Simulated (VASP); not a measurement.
# Ni: single point with LDA

Crystal: Ni.

```
Ni
1.0
     0.00000    1.76194    1.76194
    -1.76194    1.76194    0.00000
    -3.52387   -3.52387    3.52387
Ni
3
Direct
  0.00000 0.00000 0.00000
  0.33333 0.33333 0.33333
  0.66667 0.66667 0.66667
```

```
Program             : VASP 6.6.1
Task                : single point
Functional          : LDA
Potentials or basis : VASP PAW LDA potentials, release 64 (Ni)
Cutoff              : 520 eV
k mesh              : 14 × 14 × 5
Occupations         : fermi-dirac, width 0.1 eV
Spin                : no spin polarisation
```

The pressure is -18.1 GPa and the band gap on the k mesh is zero (band 15 reaches 8.95 eV, above the bottom of band 16 at 8.19 eV).

Levels at points of the mesh, in eV from the Fermi level:
```
           k point  band 12  band 13  band 14  band 15  band 16  band 17  band 18  band 19
(0.00, 0.00, 0.00)    -1.76    -0.76    -0.76    -0.39    -0.39    -0.39    -0.39    10.74
(0.50, 0.00, 0.00)    -0.01    -0.01     0.14     0.14     2.03     2.03     2.61     7.11
```

Wall time 87 s on 1 thread of AMD EPYC 7R43 64-Core Processor (Zen 3), with other jobs on the host, peak memory 0.14 GiB.

Caveat: the run has no spin polarisation. Spin polarisation is off, so any magnetic state and its effect on volume and gap are missing.
